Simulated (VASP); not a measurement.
# PbO (P6_3/mmc) in VASP: settings compared

Aim: see how the results for PbO move with the level of theory and the settings. Levels: LDA, r2SCAN. Tasks: single point.

Program: VASP 6.6.1. These are calculated values, not measurements. Logs are shortened: lines on timing, memory, paths and dates and some standing lists are left out, and cuts for length are marked.

## (1) The cell of the first run

It takes space group P6_3/mmc (No. 194, hexagonal). The conventional cell has a = 4.260 Å, b = 4.260 Å, c = 5.277 Å, α = 90.00°, β = 90.00°, γ = 120.00°. Pb (site symmetry -6m2) has 5 O at 2.46 to 2.64 Å within 3.2 Å. O (site symmetry -6m2) has 5 Pb at 2.46 to 2.64 Å within 3.2 Å.

## (2) Single point, LDA

File INCAR:

```
PREC = Accurate ; ENCUT = 600
EDIFF = 1E-6 ; ISMEAR = 0
SIGMA = 0.01 ; LREAL = False
LASPH = True ; NELM = 120
ALGO = Normal ; ISIF = 2
LWAVE = False ; LCHARG = False
GGA = CA ; NBANDS = 28
GGA_COMPAT = False
```

File KPOINTS:

```
regular mesh
0
Gamma
  6 6 2
```

File POSCAR:

```
PbO
1.0
    4.2603255219      0.0000000000      0.0000000000
   -2.1301627609      3.6895501303      0.0000000000
    0.0000000000      0.0000000000      5.2767566776
Pb O
2 2
Direct
    0.3333333333      0.6666666667      0.2500000000
    0.6666666667      0.3333333333      0.7500000000
    0.6666666667      0.3333333333      0.2500000000
    0.3333333333      0.6666666667      0.7500000000
```

Potentials or basis: VASP PAW LDA potentials, release 64 (Pb_d, O).

Launch:

```bash
cat potpaw_LDA.64/Pb_d/POTCAR potpaw_LDA.64/O/POTCAR > POTCAR
mpirun -np 1 vasp_std > vasp.out
```

OUTCAR:

```text
PREC = Accurate
   ENCUT = 600
   EDIFF = 1E-6
   ISMEAR = 0
   LREAL = False
   LASPH = True
   NELM = 120
   ISIF = 2
   GGA = CA

 ion  position               nearest neighbor table
   1  0.333  0.667  0.250-   3 2.46   3 2.46   3 2.46   4 2.64   4 2.64   2 3.61   2 3.61   2 3.61
                             2 3.61   2 3.61   2 3.61
   2  0.667  0.333  0.750-   4 2.46   4 2.46   4 2.46   3 2.64   3 2.64   1 3.61   1 3.61   1 3.61
                             1 3.61   1 3.61   1 3.61
   3  0.667  0.333  0.250-   1 2.46   1 2.46   1 2.46   2 2.64   2 2.64
   4  0.333  0.667  0.750-   2 2.46   2 2.46   2 2.46   1 2.64   1 2.64

  LATTYP: Found a hexagonal cell.
 ALAT       =     4.2603255219
 C/A-ratio  =     1.2385806320

  Lattice vectors:

 A1 = (   4.2603255219,   0.0000000000,   0.0000000000)
 A2 = (  -2.1301627609,   3.6895501303,   0.0000000000)
 A3 = (   0.0000000000,   0.0000000000,   5.2767566776)

Analysis of symmetry for initial positions (statically):
=====================================================================
 Subroutine PRICEL returns:
 Original cell was already a primitive cell.

 Routine SETGRP: Setting up the symmetry group for a
 hexagonal supercell.

 Subroutine GETGRP returns: Found 24 space group operations
 (whereof 12 operations were pure point group operations)
 out of a pool of 24 trial point group operations.

The static configuration has the point symmetry D_3d.
 The point group associated with its full space group is D_6h.

Analysis of symmetry for dynamics (positions and initial velocities):
=====================================================================
 Subroutine PRICEL returns:
 Original cell was already a primitive cell.

 Routine SETGRP: Setting up the symmetry group for a
 hexagonal supercell.

 Subroutine GETGRP returns: Found 24 space group operations
 (whereof 12 operations were pure point group operations)
 out of a pool of 24 trial point group operations.

The dynamic configuration has the point symmetry D_3d.
 The point group associated with its full space group is D_6h.

 Subroutine INISYM returns: Found 24 space group operations
 (whereof 12 operations are pure point group operations),
 and found     1 'primitive' translations

----------------------------------------------------------------------------------------

                                     Primitive cell
[... 82 lines left out ...]
   ENCUT  =  600.0 eV  44.10 Ry    6.64 a.u.   8.51  8.51 10.54*2*pi/ulx,y,z
   NELM   =    120;   NELMIN=  2; NELMDL= -5     # of ELM steps
   EDIFF  = 0.1E-05   stopping-criterion for ELM
   LREAL  =      F    real-space projection
   EDIFFG = 0.1E-04   stopping-criterion for IOM
   NSW    =      0    number of steps for IOM
   IBRION =     -1    ionic relax: 0-MD 1-quasi-New 2-CG
   NFREE  =      0    steps in history (QN), initial steepest desc. (CG)
   ISIF   =      2    stress and relaxation
   ISYM   =      2    0-nonsym 1-usesym 2-fastsym
   POTIM  = 0.5000    time-step for ionic-motion
   TEBEG  =    0.0;   TEEND  =   0.0 temperature during run
   PSTRESS=    0.0 pullay stress
   NELECT =      40.0000    total number of electrons
   NUPDOWN=      -1.0000    fix difference up-down
   EMIN   =  10.00;   EMAX   =-10.00  energy-range for DOS
   EFERMI =   0.00;   METHOD = LEGACY
   ISMEAR =     0;   SIGMA  =   0.01  broadening in eV -4-tet -1-fermi 0-gaus
   EFERMI_NEDOS =   21; number of points for ismear=-14 and -15
   IALGO  =     38    algorithm
   IMIX   =      4    mixing-type and parameters
     AMIX     =   0.40;   BMIX     =  1.00
     AMIX_MAG =   1.60;   BMIX_MAG =  1.00
  volume/ion in A,a.u.               =      20.74       139.93
  Fermi-wavevector in a.u.,A,eV,Ry     =   1.283809  2.426047 22.424653  1.648165
  Thomas-Fermi vector in A             =   2.416040
   LORBIT       =      0    0 simple, 1 ext, 2 COOP (PROOUT), +10 PAW based schemes
   GGA     = CA    functional components
   LHFCALC =     F    Hartree Fock is set to
   AEXX    =    0.0000 exact exchange contribution
   IVDW    =     0    specifies the selected vdW correction
   LEPSILON=     F    determine dielectric tensor
   LRPA    =     F    only Hartree local field effects (RPA)
 non-spin polarized calculation
 Gauss-broadening in eV      SIGMA  =   0.01
  energy-cutoff  :      600.00
  volume of cell :       82.94
 maximum number of plane-waves:      2787
 NGX is ok and might be reduce to    36
   NGX = 17   NGY = 17   NGZ = 21

 number of electron      40.0000010 magnetization

 Free energy of the ion-electron system (eV)
  ---------------------------------------------------
  ext. energy  EPLUGINS =         0.00000000
  ---------------------------------------------------
  free energy    TOTEN  =       -23.18443700 eV

  energy without entropy =      -23.18443700  energy(sigma->0) =      -23.18443700

 E-fermi :   5.0920     XC(G=0): -10.1005

 val. band max:        5.0329236352   @ k =   0.3333   0.3333   0.5000
 cond. band min:       6.1656801483   @ k =   0.3333   0.3333   0.5000
 fundamental gap:      1.1327565131
 Fermi energy:         5.0919718400

 k-point     1 :       0.0000    0.0000    0.0000
  band No.  band energies     occupation
      1     -12.8300      2.00000
      2     -12.5516      2.00000
      3     -11.5150      2.00000
      4     -11.5150      2.00000
      5     -11.4428      2.00000
      6     -11.4428      2.00000
[... 423 lines left out ...]
     27      15.4865      0.00000
     28      15.4865      0.00000

------------------------ aborting loop because EDIFF is reached ----------------------------------------

  FORCE on cell =-STRESS in cart. coord.  units (eV):
  Direction    XX          YY          ZZ          XY          YZ          ZX
  --------------------------------------------------------------------------------------
  -------------------------------------------------------------------------------------
  Total       -2.1976351     -2.1976351     -0.4439400     -0.0000000     -0.0000000      0.0000000
  in kB      -42.4505078    -42.4505078     -8.5753451     -0.0000000     -0.0000000      0.0000000
  external PRESSURE =     -31.1587869 kB  Pullay stress =       0.0000000 kB

 VOLUME and BASIS-vectors are now :
 -----------------------------------------------------------------------------
  energy-cutoff  :      600.00
  volume of cell :       82.94
      direct lattice vectors                 reciprocal lattice vectors
     4.260325522  0.000000000  0.000000000     0.234723848  0.135517877  0.000000000
    -2.130162761  3.689550130  0.000000000     0.000000000  0.271035754  0.000000000
     0.000000000  0.000000000  5.276756678     0.000000000  0.000000000  0.189510349

 POSITION                                       TOTAL-FORCE (eV/Angst)
 -----------------------------------------------------------------------------------
     -0.00000      2.45970      1.31919         0.000000     -0.000000      0.000000
      2.13016      1.22985      3.95757        -0.000000      0.000000      0.000000
      2.13016      1.22985      1.31919         0.000000     -0.000000      0.000000
     -0.00000      2.45970      3.95757         0.000000      0.000000      0.000000
 -----------------------------------------------------------------------------------
    total drift:                                0.000000     -0.000000      0.000000

  FREE ENERGIE OF THE ION-ELECTRON SYSTEM (eV)
  ---------------------------------------------------
  free  energy   TOTEN  =       -23.1844370015 eV

  energy  without entropy=      -23.1844370015  energy(sigma->0) =      -23.18443700
```

OSZICAR:

```text
N       E                     dE             d eps       ncg     rms          rms(c)
DAV:   1     0.509676425683E+03    0.50968E+03   -0.21906E+04   784   0.186E+03
DAV:   2     0.417833359693E+02   -0.46789E+03   -0.44816E+03   828   0.479E+02
DAV:   3    -0.246793813268E+02   -0.66463E+02   -0.63358E+02  1004   0.191E+02
DAV:   4    -0.278320966693E+02   -0.31527E+01   -0.31436E+01   936   0.444E+01
DAV:   5    -0.279292335329E+02   -0.97137E-01   -0.97129E-01   940   0.795E+00    0.122E+01
DAV:   6    -0.237970058720E+02    0.41322E+01   -0.25510E+01  1200   0.355E+01    0.710E+00
DAV:   7    -0.232652181979E+02    0.53179E+00   -0.42300E+00  1020   0.145E+01    0.237E+00
DAV:   8    -0.232116393384E+02    0.53579E-01   -0.97810E-01   812   0.659E+00    0.147E+00
DAV:   9    -0.231842975403E+02    0.27342E-01   -0.71903E-02   848   0.185E+00    0.319E-01
DAV:  10    -0.231849406756E+02   -0.64314E-03   -0.10397E-02   884   0.602E-01    0.206E-01
DAV:  11    -0.231844348177E+02    0.50586E-03   -0.16689E-03  1012   0.290E-01    0.406E-02
DAV:  12    -0.231844410439E+02   -0.62262E-05   -0.94878E-05   868   0.587E-02    0.192E-02
DAV:  13    -0.231844370413E+02    0.40026E-05   -0.19858E-05   984   0.299E-02    0.392E-03
DAV:  14    -0.231844370015E+02    0.39769E-07   -0.12427E-06   512   0.116E-02
   1 F= -.23184437E+02 E0= -.23184437E+02  d E =-.225761E-18
```

stdout:

```text
POSCAR found type information on POSCAR PbO
 POSCAR found :  2 types and       4 ions
 scaLAPACK will be used
 LDA part: xc-table for (Slater(with rela. corr.)+CA(PZ))
 , standard interpolation
 POSCAR, INCAR and KPOINTS ok, starting setup
 FFT: planning ... GRIDC
 FFT: planning ... GRID_SOFT
 FFT: planning ... GRID
 WAVECAR not read
 entering main loop
```

It took 29 s on 1 thread of Intel Xeon 8481C, shared host; peak memory 0.2 GiB.

Results:

| Quantity | Value |
| --- | --- |
| Free energy | -23.1844 eV |
| Pressure | -3.1 GPa |
| Band gap on the k mesh | 1.13 eV |

Levels at points of the mesh, in eV from the valence-band top:
```tsv
k point	band 17	band 18	band 19	band 20	band 21	band 22	band 23	band 24
(0.00, 0.00, 0.00)	-3.43	-2.56	-2.56	-2.52	3.79	3.97	3.97	4.66
(0.50, 0.00, 0.00)	-3.30	-3.00	-1.87	-1.33	1.71	3.81	4.33	4.55
(0.00, 0.00, 0.50)	-2.93	-2.93	-1.49	-1.49	3.06	3.06	3.95	3.95
(0.50, 0.00, 0.50)	-2.65	-2.65	-0.73	-0.73	1.27	1.27	4.03	4.03
```

Caveat: the k points lie up to 0.60 Å⁻¹ apart; spin-orbit coupling is left out, which moves the levels of the heavy elements.

## (3) Single point, r2SCAN

POSCAR is that of step 2.

File INCAR.step1:

```
SYSTEM = PbO
ALGO     = Normal         ! electronic algorithm
EDIFF    = 1E-5           ! SCF threshold, eV
ENCUT    = 660            ! plane-wave cutoff, eV
GGA      = PE             ! functional
GGA_COMPAT= .FALSE.      
ISMEAR   = 0              ! smearing method
LASPH    = .TRUE.         ! aspherical terms in the spheres
LCHARG   = .FALSE.        ! write CHGCAR
LREAL    = .FALSE.        ! projectors in reciprocal space
LWAVE    = .TRUE.         ! write WAVECAR
NBANDS   = 28             ! bands
NELM     = 120            ! most SCF steps
PREC     = Accurate       ! precision mode
SIGMA    = 0.01           ! smearing width, eV
```

File INCAR.step2:

```
SYSTEM = PbO
ALGO     = Normal         ! electronic algorithm
EDIFF    = 1E-6           ! SCF threshold, eV
ENCUT    = 660            ! plane-wave cutoff, eV
GGA_COMPAT= .FALSE.      
ISIF     = 2              ! what is computed and relaxed
ISMEAR   = 0              ! smearing method
ISTART   = 1            
LASPH    = .TRUE.         ! aspherical terms in the spheres
LCHARG   = .FALSE.        ! write CHGCAR
LMIXTAU  = .TRUE.       
LREAL    = .FALSE.        ! projectors in reciprocal space
LWAVE    = .FALSE.        ! write WAVECAR
METAGGA  = R2SCAN         ! meta-GGA
NBANDS   = 28             ! bands
NELM     = 120            ! most SCF steps
PREC     = Accurate       ! precision mode
SIGMA    = 0.01           ! smearing width, eV
```

File KPOINTS:

```
k-points
0
G
  6 6 2
  0 0 0
```

Potentials or basis: VASP PAW PBE potentials, release 64 (Pb_d, O).

Launch:

```bash
cat potpaw_PBE.64/Pb_d/POTCAR potpaw_PBE.64/O/POTCAR > POTCAR
cp INCAR.step1 INCAR
mpirun -np 1 vasp_std > vasp.out
cp INCAR.step2 INCAR
mpirun -np 1 vasp_std > vasp.out
```

Wall time 2.9 min (1 thread of Intel Xeon (Emerald Rapids), shared host); peak memory 0.27 GiB.

The run converged. Its results:

```yaml
Free_energy: -128.2207 eV
Pressure: 0.7 GPa
Band_gap_on_the_k_mesh: 1.53 eV
```

Stress tensor (GPa, compression positive):
```
-0.37  0.00  0.00
 0.00 -0.37  0.00
 0.00  0.00  2.98
```

Levels at points of the mesh, in eV from the valence-band top:
```csv
k point,band 17,band 18,band 19,band 20,band 21,band 22,band 23,band 24
"(0.00, 0.00, 0.00)",-3.51,-2.66,-2.66,-2.66,4.13,4.36,4.36,5.10
"(0.50, 0.00, 0.00)",-3.40,-3.10,-1.84,-1.35,1.94,4.16,4.75,5.01
"(0.00, 0.00, 0.50)",-3.03,-3.03,-1.59,-1.59,3.48,3.48,4.36,4.36
"(0.50, 0.00, 0.50)",-2.74,-2.74,-0.73,-0.73,1.55,1.55,4.47,4.47
```

Caveat: the k points lie up to 0.60 Å⁻¹ apart; the PAW data sets were made with another functional, which shifts forces and pressure a little; spin-orbit coupling is left out, which moves the levels of the heavy elements.
